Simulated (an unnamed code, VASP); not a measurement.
**Eu: VASP beside the unnamed code**

```
Eu
1.0
    -2.16642    2.16642    2.16642
     2.16642   -2.16642    2.16642
     2.16642    2.16642   -2.16642
Eu
1
Direct
  0.00000 0.00000 0.00000
```

Alike in both runs: task single point; functional r2SCAN; k mesh 13 × 13 × 13; occupations fermi-dirac, width 0.05 eV; collinear spin.

```csv
,VASP,unnamed code
version,VASP 6.6.1,unnamed code
potentials or method,"VASP PAW PBE potentials, release 64 (Eu)","plane waves (500 eV) with PAW, scalar-relativistic"
plane-wave cutoff (eV),520,500
valence electrons in the cell,17,17
```

```tsv
	VASP	unnamed code	unnamed code less VASP
pressure (GPa)	0.8	1.3	+0.43
net moment per atom (μB)	7.84	7.85	+0.009
size of the moment on the site where the two differ most (μB)	6.73	7.29	+0.560
```

VASP's potentials were made for PBE, not for r2SCAN. Site moments also hang on the region over which each program counts them. The unnamed code's warnings: given moment on shells, stability check not made.

Neither program's run includes spin-orbit coupling.
